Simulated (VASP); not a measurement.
MgSiSb2:

```xyz
4
Lattice="2.2139 1.2782 7.4218 -2.2139 1.2782 7.4218 0.0000 -2.5564 7.4218" Properties=species:S:1:pos:R:3 pbc="T T T"
Mg    2.2139    1.2782    7.5074
Si    0.0000    0.0000   10.9881
Sb    0.0000    0.0000    8.4545
Sb    0.0000    0.0000   19.4360
```

```yaml
Program: VASP 6.6.1
Task: relaxation of cell and atoms
Functional: LDA
Potentials_or_basis: VASP PAW LDA potentials, release 64 (Mg, Si, Sb)
Cutoff: 600 eV
k_mesh: 6 × 6 × 6
Occupations: fermi-dirac, width 0.02 eV
Spin: no spin polarisation
```

At the start: pressure -2.5 GPa; volume 31.50 Å³/atom.

Task: Where does the relaxation end?

Result: Over 14 steps the energy falls by 15.6 meV/atom and the volume is 29.59 Å³/atom (-6.1 %); space group R3m (No. 160, to 0.1 Å) before and after.

Step by step:
```tsv
step	energy change (eV)	largest force (eV/Å)	pressure (GPa)	volume (Å³)
1	0.0000	0.0457	-2.47	126.02
2	-0.0554	0.1816	0.62	117.36
3	-0.0583	0.1461	0.00	118.85
4	-0.0602	0.1265	0.00	118.63
5	-0.0603	0.1259	0.01	118.58
6	-0.0615	0.0622	0.00	118.49
7	-0.0618	0.0463	-0.01	118.42
8	-0.0620	0.0366	0.00	118.38
9	-0.0624	0.0123	0.04	118.26
10	-0.0624	0.0159	0.05	118.24
11	-0.0625	0.0229	-0.07	118.50
12	-0.0625	0.0202	-0.02	118.40
13	-0.0625	0.0101	0.00	118.35
14	-0.0625	0.0029	-0.01	118.36
```

Final structure:
```
CELL_PARAMETERS angstrom
2.16136 1.24786 7.31418
-2.16136 1.24786 7.31418
0.00000 -2.49572 7.31418
ATOMIC_POSITIONS crystal
Mg 0.00223 0.00223 0.00223
Si 0.49422 0.49422 0.49422
Sb 0.38026 0.38026 0.38026
Sb 0.87330 0.87330 0.87330
```

Run time: the LDA cell relaxation behind this (4 atoms in its input) took 7.9 min of wall time on one MPI rank of Intel Xeon 6975P-C (Granite Rapids). Command: `mpirun -np 1 vasp_std > vasp.out`. The host was shared with other jobs, which can slow a run.
